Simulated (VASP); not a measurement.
A run of VASP 6.6.1 is set up as follows.

INCAR

```
SYSTEM = Mn
PREC = Accurate ; ENCUT = 680
EDIFF = 1E-6 ; ISMEAR = -1
SIGMA = 0.1 ; LREAL = .False.
LASPH = .True. ; NELM = 120
ALGO = Normal ; ISIF = 2
LWAVE = .False. ; LCHARG = .False.
GGA = RP ; NBANDS = 30
GGA_COMPAT = .False.
```

File KPOINTS:

```
regular mesh
0
Gamma
  10 10 14
  0 0 0
```

File POSCAR:

```
Mn
1.0
    3.7698151966      0.0000000000      0.0000000000
   -1.8849075983      3.2647557279      0.0000000000
    0.0000000000      0.0000000000      2.3630094223
Mn
3
Direct
    1.0000000000      1.0000000000      0.0000000000
    0.3333333333      0.6666666667      0.5000000000
    0.6666666667      0.3333333333      0.5000000000
```

Potentials or basis: VASP PAW PBE potentials, release 64 (Mn_sv).

Launch:

```bash
$ cat potpaw_PBE.64/Mn_sv/POTCAR > POTCAR
$ mpirun -np 1 vasp_std > vasp.out
```

Q: Estimate the pressure.

A: 41.4 GPa.

Q: What does it give for the band gap on the k mesh?

A: Zero (an odd number of electrons rules out a gap without spin polarisation).

Stress tensor (GPa, compression positive):
```
42.28  0.00  0.00
 0.00 42.28  0.00
 0.00  0.00 39.58
```

Caveat: the cell stands under pressure; the PAW data sets were made with another functional, which shifts forces and pressure a little; the run has no spin polarisation. Spin polarisation is off, so any magnetic state and its effect on volume and gap are missing.

Run time: the RPBE single point behind this (3 atoms in its input) took 47 s (wall time) on one MPI rank of Intel Xeon 6975P-C (Granite Rapids). The host was shared, so the time is rough.
